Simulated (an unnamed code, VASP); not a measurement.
**Two plane-wave programs on AlGa3N4**

```
CELL_PARAMETERS angstrom
4.18055 -0.12486 -0.12486
-0.12486 4.18055 -0.12486
-0.12486 -0.12486 4.18055
ATOMIC_POSITIONS crystal
Al 0.00000 0.00000 0.00000
Ga 0.50000 0.50000 0.00000
Ga 0.50000 0.00000 0.50000
Ga 0.00000 0.50000 0.50000
N 0.75481 0.75481 0.24519
N 0.75481 0.24519 0.75481
N 0.24519 0.75481 0.75481
N 0.24519 0.24519 0.24519
```

Alike in both runs: task single point; functional LDA; k mesh 6 × 6 × 6; occupations gaussian, width 0.05 eV; no spin polarisation.

|  | VASP | unnamed code |
| --- | --- | --- |
| version | VASP 6.6.1 | unnamed code |
| potentials or method | VASP PAW LDA potentials, release 64 (Al, Ga_d, N), cutoff 520 eV | scalar-relativistic, plane waves, PAW |
| valence electrons in the cell | 62 | 62 |

|  | VASP | unnamed code | unnamed code less VASP |
| --- | --- | --- | --- |
| gap on the k mesh at the Fermi level (eV) | 3.05 | 3.07 | +0.018 |
| least direct gap on the mesh (eV) | 3.05 | 3.07 | +0.018 |
| rms of the force components (eV/Å) | 1.693 | 1.661 | -0.0312 |

LDA's correlation is that of Perdew and Zunger in VASP and of Perdew and Wang (1992) in the unnamed code. Atom by atom the forces differ by 0.033 eV/Å (rms over components).

Cost of the runs:

|  | VASP | unnamed code |
| --- | --- | --- |
| wall time | not given | 5.6 s |
| run on | 1 core | 2 threads |
| processor | Intel Xeon 6975P-C (Granite Rapids) | Arm Neoverse V2 |
| launch command | `mpirun -np 1 vasp_std > vasp.out` | `dft run input.yaml --threads 2 --pin off --max-ram 4096MiB --backend cpu --events-out ev --progress --plain --runs-dir out` |

Each time is that of a single run on a shared host, so it is rough. A run may also have computed things that aren't shown. The unnamed code was a development build. These times show the scale of the cost.
